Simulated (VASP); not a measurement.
Input of a VASP 6.6.1 run:

The input INCAR:

```
SYSTEM = Pd
ALGO = Normal
EDIFF = 1E-6
ENCUT = 500
GGA = PE
GGA_COMPAT = .False.
ISIF = 2
ISMEAR = 0
LASPH = .True.
LCHARG = .False.
LREAL = .False.
LWAVE = .False.
NBANDS = 11
NELM = 120
PREC = Accurate
SIGMA = 0.1
```

File KPOINTS:

```
k-points
0
Gamma
  18 18 18
  0 0 0
```

Contents of POSCAR:

```
Pd
1.0
    0.0000000000      1.9708392302      1.9708392302
    1.9708392302      0.0000000000      1.9708392302
    1.9708392302      1.9708392302      0.0000000000
Pd
1
Direct
    0.0000000000      0.0000000000      0.0000000000
```

Potentials or basis: VASP PAW PBE potentials, release 64 (Pd).

The run is started by

```sh
$ cat potpaw_PBE.64/Pd/POTCAR > POTCAR
$ mpirun -np 1 vasp_std > vasp.out
```

What does it give for the band gap on the k mesh?

Zero (bands 5 and 6 overlap by 1.49 eV).

What does it give for the pressure?

-0.2 GPa.

The PBE single point behind this took 42 s of wall time on one MPI rank of Intel Xeon 8481C. The host was shared, so the time is rough.
